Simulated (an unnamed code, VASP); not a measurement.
**Two plane-wave programs on GaAs**

INCAR

```
SYSTEM = GaAs
ALGO = Normal
EDIFF = 1E-7
ENCUT = 520
GGA = PE
ISIF = 2
ISMEAR = 0
LASPH = .True.
LCHARG = .False.
LREAL = .False.
LWAVE = .False.
NBANDS = 16
NELM = 100
PREC = Accurate
SIGMA = 0.15
```

The input KPOINTS:

```
k-points
0
Gamma
  22 12 22
  0 0 0
```

File POSCAR:

```
GaAs
1.0
    2.6990449059      0.0000000000      0.0000000000
    0.0000000000      5.4493498115      0.0000000000
    0.0000000000      0.0000000000      2.3327208647
Ga As
1 1
Direct
    0.0000000000      0.5000000000      0.8247705927
    0.0000000000      0.0000000000      0.8252294073
```

Input for the unnamed code:

```yaml
crystal:
  lattice:
    - [2.6990449059, 0.0, 0.0]
    - [0.0, 5.4493498115, 0.0]
    - [0.0, 0.0, 2.3327208647]
  atoms:
    - { symbol: Ga, position: [0.0, 0.5, 0.8247705927] }
    - { symbol: As, position: [0.0, 0.0, 0.8252294073] }
basis:
  ecutwfc: 420
kpoints:
  mp_grid: { grid: [22, 12, 22] }
hamiltonian:
  xc: pbe
scf:
  occupations: { method: gaussian, width: 0.15 }
output:
  forces: true
  stress: true
  eigenvalues: true
```

Change from the starting cell: strain -0.1500 x Voigt [0, 0, 1, 0, 0, 0], atoms carried along.

Alike in both runs: task single point; functional PBE; k mesh 22 × 12 × 22; occupations gaussian, width 0.15 eV; no spin polarisation.

|  | VASP | unnamed code |
| --- | --- | --- |
| version | VASP 6.6.1 | unnamed code |
| potentials or method | VASP PAW PBE potentials, release 64 (Ga_d, As), cutoff 520 eV | scalar-relativistic, plane waves, PAW |
| valence electrons in the cell | 18 | 28 |

VASP gave:

```
gap on the k mesh at the Fermi level (eV)                     : none
pressure (GPa)                                                : 20.6
traceless stress, the component that is largest in VASP (GPa) : 28.55
```

**Question.** Which values does the unnamed code return?

**Answer.** gap on the k mesh at the Fermi level (eV): none; pressure (GPa): 20.1; traceless stress, the component that is largest in VASP (GPa): 28.13.

A gap of «none» marks a metal or a gap that the smearing closes. The functional is the same, so the differences come from potentials, cutoffs and numerics. VASP's potentials hold 18 valence electrons a cell and the unnamed code's 28, so a difference there can come from the potentials and not from the codes.

Run times:

|  | unnamed code | VASP |
| --- | --- | --- |
| wall time | 15 s | not given |
| run on | 1 thread | 1 core |
| processor | AMD EPYC 9R45 (Zen 5) | AMD EPYC 9R45 (Zen 5) |
| launch command | `dft run input.yaml --threads 1 --pin off --max-ram 2560MiB --backend cpu --events-out ev --progress --plain --runs-dir out` | `mpirun -np 1 vasp_std > vasp.out` |

Each run was timed once on a host shared with other jobs, which can slow it. A run may also have computed things that aren't shown. The unnamed code was a development build. These times show the scale of the cost.
